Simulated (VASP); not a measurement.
# H6C2S in VASP: further runs

H6C2S is run at these levels: LDA; tasks: single point, relaxation of the atoms.

All numbers are computed with VASP 6.6.1; they aren't measurements. Logs are shortened: lines on timing, memory, paths and dates and some standing lists are left out, and cuts for length are marked.

## Step 1: The cell of the first run

The cell holds an amorphous packing of atoms, 27 atoms: a = 7.767 Å, b = 7.767 Å, c = 7.767 Å, α = 90.00°, β = 90.00°, γ = 90.00°.

## Step 2: Single point, LDA

INCAR

```
PREC = Accurate
ENCUT = 520
EDIFF = 1E-6
ISMEAR = -1
SIGMA = 0.02
LREAL = Auto
LASPH = T
NELM = 100
ALGO = Normal
ISIF = 2
LWAVE = F
LCHARG = F
GGA = CA
NBANDS = 49
```

KPOINTS

```
regular mesh
0
Gamma
  1 1 1
```

POSCAR

```
H6C2S
1.0
    7.7672530000      0.0000000000      0.0000000000
    0.0000000000      7.7672530000      0.0000000000
    0.0000000000      0.0000000000      7.7672530000
S H C
3 18 6
Direct
    0.1013228229     -0.0116257318      0.1525249660
    0.6583923557      0.2034181196      0.1531815688
    0.1458430670      0.6901796555      0.7585307186
    0.2316649142      0.0214618991      0.0354565507
    0.0061282927      0.1182914989      0.0986964117
    0.5398562400      0.2950077717      0.2543756461
    0.6889951956      0.3469695142      0.0571759411
    0.2952008902      0.7312108927      0.8270234020
    0.1763944087      0.5208791319      0.7456304050
    0.5293634699      0.9396629671      0.8969837856
    0.4524121977      0.9120470261      0.6798542548
    0.7701049522      0.7619682274      0.8328813288
    0.7125298996      0.7566767814      0.5927578257
    0.9882129499      0.1280504189      0.7893395516
    0.8166078793      0.1155620913      0.6282916238
    1.1934206340      0.2602979457      0.5681159092
    1.0092886121      0.2334673533      0.4140846191
    0.2395183986      0.7409054398      0.3761046537
    0.4606004208      0.6806009795      0.4236890442
    0.2622420050      0.6873858750      0.0793588158
    0.5145705953      0.6515173382      0.1136566557
    0.5524346896      0.8905078797      0.7673884190
    0.6828926520      0.7912707363      0.7287776000
    0.9429073573      0.1685280497      0.6666063279
    1.0542465914      0.2245195309      0.5461776512
    0.3549002459      0.6889050736      0.3297304723
    0.3818595841      0.6781161886      0.1610350532
```

Potentials or basis: VASP PAW LDA potentials, release 64 (S, H, C).

Launch:

```
$ cat potpaw_LDA.64/S/POTCAR potpaw_LDA.64/H/POTCAR potpaw_LDA.64/C/POTCAR > POTCAR
$ mpirun -np 1 vasp_gam > vasp.out
```

OUTCAR:

```text
PREC = Accurate
   ENCUT = 520
   EDIFF = 1E-6
   ISMEAR = -1
   LREAL = Auto
   LASPH = T
   NELM = 100
   ISIF = 2
   GGA = CA

 ion  position               nearest neighbor table
   1  0.101  0.988  0.153-   5 1.32   4 1.38
   2  0.658  0.203  0.153-   7 1.36   6 1.40
   3  0.146  0.690  0.759-   8 1.32   9 1.34
   4  0.232  0.021  0.035-   1 1.38
   5  0.006  0.118  0.099-   1 1.32
   6  0.540  0.295  0.254-   2 1.40
   7  0.689  0.347  0.057-   2 1.36
   8  0.295  0.731  0.827-   3 1.32
   9  0.176  0.521  0.746-   3 1.34
[... 10 lines left out ...]
  20  0.262  0.687  0.079-  27 1.13
  21  0.515  0.652  0.114-  27 1.11
  22  0.552  0.891  0.767-  11 1.05  10 1.09  23 1.31
  23  0.683  0.791  0.729-  12 1.08  13 1.11  22 1.31
  24  0.943  0.169  0.667-  14 1.06  15 1.10  25 1.35
  25  0.054  0.225  0.546-  17 1.09  16 1.13  24 1.35
  26  0.355  0.689  0.330-  18 1.05  19 1.10  27 1.33
  27  0.382  0.678  0.161-  21 1.11  20 1.13  26 1.33

  LATTYP: Found a simple cubic cell.
 ALAT       =     7.7672530000

  Lattice vectors:

 A1 = (   7.7672530000,   0.0000000000,   0.0000000000)
 A2 = (   0.0000000000,   7.7672530000,   0.0000000000)
 A3 = (   0.0000000000,   0.0000000000,   7.7672530000)

Analysis of symmetry for initial positions (statically):
=====================================================================
 Subroutine PRICEL returns:
 Original cell was already a primitive cell.

 Routine SETGRP: Setting up the symmetry group for a
 simple cubic supercell.

 Subroutine GETGRP returns: Found  1 space group operations
 (whereof  1 operations were pure point group operations)
 out of a pool of 48 trial point group operations.

The static configuration has the point symmetry C_1 .

Analysis of symmetry for dynamics (positions and initial velocities):
=====================================================================
 Subroutine PRICEL returns:
 Original cell was already a primitive cell.

 Routine SETGRP: Setting up the symmetry group for a
 simple cubic supercell.

 Subroutine GETGRP returns: Found  1 space group operations
 (whereof  1 operations were pure point group operations)
 out of a pool of 48 trial point group operations.

The dynamic configuration has the point symmetry C_1 .

[... 124 lines left out ...]
   EDIFF  = 0.1E-05   stopping-criterion for ELM
   LREAL  =      T    real-space projection
   EDIFFG = 0.1E-04   stopping-criterion for IOM
   NSW    =      0    number of steps for IOM
   IBRION =     -1    ionic relax: 0-MD 1-quasi-New 2-CG
   NFREE  =      0    steps in history (QN), initial steepest desc. (CG)
   ISIF   =      2    stress and relaxation
   ISYM   =      2    0-nonsym 1-usesym 2-fastsym
   POTIM  = 0.5000    time-step for ionic-motion
   TEBEG  =    0.0;   TEEND  =   0.0 temperature during run
   PSTRESS=    0.0 pullay stress
   NELECT =      60.0000    total number of electrons
   NUPDOWN=      -1.0000    fix difference up-down
   EMIN   =  10.00;   EMAX   =-10.00  energy-range for DOS
   EFERMI =   0.00;   METHOD = LEGACY
   ISMEAR =    -1;   SIGMA  =   0.02  broadening in eV -4-tet -1-fermi 0-gaus
   EFERMI_NEDOS =   21; number of points for ismear=-14 and -15
   IALGO  =     38    algorithm
   IMIX   =      4    mixing-type and parameters
     AMIX     =   0.40;   BMIX     =  1.00
     AMIX_MAG =   1.60;   BMIX_MAG =  1.00
  volume/ion in A,a.u.               =      17.36       117.12
  Fermi-wavevector in a.u.,A,eV,Ry     =   0.825134  1.559277  9.263473  0.680846
  Thomas-Fermi vector in A             =   1.936940
   LORBIT       =      0    0 simple, 1 ext, 2 COOP (PROOUT), +10 PAW based schemes
   GGA     = CA    functional components
   LHFCALC =     F    Hartree Fock is set to
   AEXX    =    0.0000 exact exchange contribution
   IVDW    =     0    specifies the selected vdW correction
   LEPSILON=     F    determine dielectric tensor
   LRPA    =     F    only Hartree local field effects (RPA)
 non-spin polarized calculation
  energy-cutoff  :      520.00
  volume of cell :      468.60
 maximum number of plane-waves:      6279
 NGX is ok and might be reduce to    60
   NGX = 29   NGY = 29   NGZ = 29

 number of electron      60.0000001 magnetization

 Free energy of the ion-electron system (eV)
  ---------------------------------------------------
  ext. energy  EPLUGINS =         0.00000000
  ---------------------------------------------------
  free energy    TOTEN  =      -135.05362862 eV

  energy without entropy =     -135.05362862  energy(sigma->0) =     -135.05362862

 E-fermi :  -2.8015     XC(G=0):  -5.9520

 val. band max:       -3.3479061989   @ k =   0.0000   0.0000   0.0000
 cond. band min:       0.6607013255   @ k =   0.0000   0.0000   0.0000
 fundamental gap:      4.0086075243
 Fermi energy:        -2.8014505158

 k-point     1 :       0.0000    0.0000    0.0000
  band No.  band energies     occupation
      1     -16.3814      2.00000
      2     -16.1403      2.00000
      3     -15.8779      2.00000
      4     -15.7971      2.00000
      5     -15.6983      2.00000
      6     -15.6623      2.00000
[... 34 lines left out ...]
     41       3.4082      0.00000
     42       3.5999      0.00000
 [bands above 42 left out]

------------------------ aborting loop because EDIFF is reached ----------------------------------------

  FORCE on cell =-STRESS in cart. coord.  units (eV):
  Direction    XX          YY          ZZ          XY          YZ          ZX
  --------------------------------------------------------------------------------------
  -------------------------------------------------------------------------------------
  Total        0.0731289     -0.0542988      1.4713637     -2.9631700     -0.7439036      3.1358618
  in kB        0.2500330     -0.1856514      5.0306981    -10.1312913     -2.5434599     10.7217369
  external PRESSURE =       1.6983599 kB  Pullay stress =       0.0000000 kB

 VOLUME and BASIS-vectors are now :
 -----------------------------------------------------------------------------
  energy-cutoff  :      520.00
  volume of cell :      468.60
      direct lattice vectors                 reciprocal lattice vectors
     7.767253000  0.000000000  0.000000000     0.128745645  0.000000000  0.000000000
     0.000000000  7.767253000  0.000000000     0.000000000  0.128745645  0.000000000
     0.000000000  0.000000000  7.767253000     0.000000000  0.000000000  0.128745645

 POSITION                                       TOTAL-FORCE (eV/Angst)
 -----------------------------------------------------------------------------------
      0.78700      7.67695      1.18470         1.035932     -0.543014     -0.225762
      5.11390      1.58000      1.18980        -0.698184      0.782538      0.477998
      1.13280      5.36080      5.89170        -1.364583      0.101214     -0.485189
      1.79940      0.16670      0.27540        -0.546344     -0.083023      0.489713
      0.04760      0.91880      0.76660        -0.512207      0.725431     -0.318095
      4.19320      2.29140      1.97580         0.694937     -0.556088     -0.597208
[... 19 lines left out ...]
      2.75660      5.35090      2.56110         1.845481      0.344497     -0.478410
      2.96600      5.26710      1.25080        -0.400307     -0.426486      0.156157
 -----------------------------------------------------------------------------------
    total drift:                               -0.001618     -0.007586      0.000151

  FREE ENERGIE OF THE ION-ELECTRON SYSTEM (eV)
  ---------------------------------------------------
  free  energy   TOTEN  =      -135.0536286243 eV

  energy  without entropy=     -135.0536286243  energy(sigma->0) =     -135.05362862
```

OSZICAR:

```text
N       E                     dE             d eps       ncg     rms          rms(c)
DAV:   1     0.383341577283E+03    0.38334E+03   -0.26269E+04    98   0.102E+03
DAV:   2    -0.887482619857E+02   -0.47209E+03   -0.45078E+03   123   0.215E+02
DAV:   3    -0.148689329558E+03   -0.59941E+02   -0.59577E+02   132   0.812E+01
DAV:   4    -0.150189460988E+03   -0.15001E+01   -0.14980E+01   124   0.157E+01
DAV:   5    -0.150230554386E+03   -0.41093E-01   -0.41087E-01   132   0.254E+00    0.251E+01
DAV:   6    -0.137560543490E+03    0.12670E+02   -0.19928E+01   108   0.146E+01    0.131E+01
DAV:   7    -0.135297933202E+03    0.22626E+01   -0.84007E+00   132   0.999E+00    0.542E+00
DAV:   8    -0.135052606442E+03    0.24533E+00   -0.86001E-01   124   0.338E+00    0.116E+00
DAV:   9    -0.135045726564E+03    0.68799E-02   -0.78034E-02   132   0.110E+00    0.797E-01
DAV:  10    -0.135049837117E+03   -0.41106E-02   -0.12075E-02   148   0.429E-01    0.397E-01
DAV:  11    -0.135052780159E+03   -0.29430E-02   -0.93090E-03   116   0.373E-01    0.119E-01
DAV:  12    -0.135053011444E+03   -0.23128E-03   -0.11890E-03   132   0.130E-01    0.109E-01
DAV:  13    -0.135053335886E+03   -0.32444E-03   -0.22375E-04   116   0.561E-02    0.316E-02
DAV:  14    -0.135053616385E+03   -0.28050E-03   -0.24154E-04   108   0.666E-02    0.277E-02
DAV:  15    -0.135053628918E+03   -0.12534E-04   -0.75673E-05   132   0.288E-02    0.225E-02
DAV:  16    -0.135053628624E+03    0.29401E-06   -0.77431E-06   124   0.978E-03
   1 F= -.13505363E+03 E0= -.13505363E+03  d E =-.154204E-11
```

It took 60 s on 1 thread of AMD EPYC 7R13, shared host; peak memory 0.31 GiB.

Results:

```yaml
Free_energy: -135.0536 eV
Pressure: 0.2 GPa
Largest_force: 2.099 eV/Å
Band_gap_on_the_k_mesh: 4.01 eV
```

Forces on the atoms (eV/Å):
```
S    1.036 -0.543 -0.226
S   -0.698  0.783  0.478
S   -1.365  0.101 -0.485
H   -0.546 -0.083  0.490
H   -0.512  0.725 -0.318
H    0.695 -0.556 -0.597
H   -0.020 -0.211  0.078
H    0.953 -0.016  0.302
H    0.285 -0.233  0.029
H    0.097 -0.003  0.355
H   -1.261  0.703 -1.515
H    0.863 -0.280  0.046
H   -0.120 -0.253  0.668
H    0.259  0.052  1.379
H    0.078  0.423  0.106
H   -0.956 -0.297  0.074
H   -0.004  0.239 -0.382
H   -1.737  0.139  0.765
H   -0.024 -0.122 -0.011
H    1.107  0.072  0.033
H   -0.679 -0.078 -0.275
C   -0.177 -0.215  1.089
C    0.648  0.123 -0.641
C    0.748 -0.388 -1.922
C   -0.115  0.001  0.804
C    1.845  0.344 -0.478
C   -0.400 -0.426  0.156
```

Stress tensor (GPa, compression positive):
```
 0.03 -1.01  1.07
-1.01 -0.02 -0.25
 1.07 -0.25  0.50
```

Levels at points of the mesh, in eV from the valence-band top:
| k point | band 26 | band 27 | band 28 | band 29 | band 30 | band 31 | band 32 | band 33 | band 34 | band 35 |
| --- | --- | --- | --- | --- | --- | --- | --- | --- | --- | --- |
| (0.00, 0.00, 0.00) | -0.87 | -0.78 | -0.49 | -0.33 | 0.00 | 4.01 | 4.26 | 4.62 | 4.80 | 4.87 |

Caveat: the k points lie up to 0.81 Å⁻¹ apart.

(Continued in part 2 of 2.)
